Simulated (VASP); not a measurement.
Runs of VASP 6.6.1 on Ca. The structure is that of space group Im-3m (No. 229), or close to it. The cells are those of the table. This isn't the form of Ca at room conditions, which is fcc.

```tsv
task	level	potentials or basis	cell	k mesh	cutoff (eV)	grid for exact exchange (PRECFOCK)	share of exact exchange	screening parameter	gap on the mesh (eV)	pressure (GPa)	relaxed volume (Å³/atom)
single point	HSE06	VASP PAW PBE potentials, release 64 (Ca_sv)	a = 3.865 Å, angles 109.5°, 1 atom	6 × 6 × 6	520	Normal	0.25	0.2079 1/Å	none	0.0	-
relaxation of cell and atoms	LDA	VASP PAW LDA potentials, release 64 (Ca_sv)	relaxed from a = 3.796 Å, angles 109.5°, 1 atom	8 × 8 × 8	600	-	-	-	none	0.0	37.47
relaxation of cell and atoms	r2SCAN	VASP PAW PBE potentials, release 64 (Ca_sv)	relaxed from a = 3.796 Å, angles 109.5°, 1 atom	8 × 8 × 8	600	-	-	-	none	0.0	43.53
relaxation of cell and atoms	PBEsol	VASP PAW PBE potentials, release 64 (Ca_sv)	relaxed from a = 3.796 Å, angles 109.5°, 1 atom	8 × 8 × 8	600	-	-	-	none	0.0	(a)
single point	PBEsol	VASP PAW PBE potentials, release 64 (Ca_sv)	a = 3.739 Å, angles 109.5°, 1 atom	8 × 8 × 8	520	-	-	-	none	0.0	-
single point	LDA	VASP PAW LDA potentials, release 64 (Ca_sv)	a = 3.652 Å, angles 109.5°, 1 atom	8 × 8 × 8	520	-	-	-	none	0.0	-
single point	r2SCAN	VASP PAW PBE potentials, release 64 (Ca_sv)	a = 3.833 Å, angles 109.5°, 1 atom	8 × 8 × 8	520	-	-	-	none	0.1	-
```

Alike in all rows: no spin polarisation; smearing fermi-dirac 0.02 eV.

**Question.** Fill in the values left out.

**Answer.** (a) 40.29.

Caveats: the PAW data sets were made with another functional, which shifts forces and pressure a little (at least some runs).

A gap of «none» marks levels without a gap at the run's occupations.

Wall-clock times: LDA single point, 6.3 s; PBEsol single point, 8.1 s; LDA cell relaxation, 24 s; PBEsol cell relaxation, 26 s; r2SCAN single point, 35 s; r2SCAN cell relaxation, 91 s; HSE06 single point, 11 min. They ran on one MPI rank of Intel Xeon Platinum 8488C (Sapphire Rapids). Launch command: `mpirun -np 1 vasp_std > vasp.out`. Each time covers all that its run computed. The hosts were shared with other jobs.
